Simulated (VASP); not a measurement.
Set up this calculation in VASP 6.6.1, as the native input.

* Task: single point
* Functional: PBE
* Potentials or basis: VASP PAW PBE potentials, release 64 (Cu, P)
* Cutoff: 520 eV
* k mesh: 6 × 6 × 1
* Occupations: gaussian, width 0.1 eV
* Spin: no spin polarisation
* Dipole correction: yes
* Further INCAR settings: ALGO = Normal; EDIFF = 1e-06; NBANDS = 15; NELMDL = -8

The structure of CuP lies in POSCAR:

```
CuP
1.0
    4.0481010000      0.0000000000      0.0000000000
   -2.0240500000      3.5057580000      0.0000000000
    0.0000000000      0.0000000000     14.0000000000
Cu P
1 1
Direct
    0.0000000000      0.0000000000      0.5000000000
    0.6666666700      0.3333333300      0.5000000000
```

The cell was generated, and may not be a known phase.

One way to write it, as run:

INCAR

```
PREC = Accurate ; ENCUT = 520
EDIFF = 1E-6 ; ISMEAR = 0
SIGMA = 0.1 ; LREAL = F
LASPH = T ; NELM = 120
ALGO = Normal ; ISIF = 2
LWAVE = F ; LCHARG = T
LDIPOL = T ; IDIPOL = 3
DIPOL = 0.5 0.5 0.500 ; GGA = PE
LELF = T ; LVHAR = T
LVACPOTAV = T ; NBANDS = 15
GGA_COMPAT = F ; NELMDL = -8
```

KPOINTS

```
Automatic mesh
0
Gamma
  6 6 1
```

Potentials or basis: VASP PAW PBE potentials, release 64 (Cu, P).

Launch:

```console
$ cat potpaw_PBE.64/Cu/POTCAR potpaw_PBE.64/P/POTCAR > POTCAR
$ mpirun -np 1 vasp_std > vasp.out
```

It gave:

```json
{"Band gap on the k mesh": "zero (bands 8 and 9 overlap by 1.51 eV)"}
```

It took 59 s on 1 thread of Intel Xeon 8481C, on a shared host, peak memory 0.29 GiB.
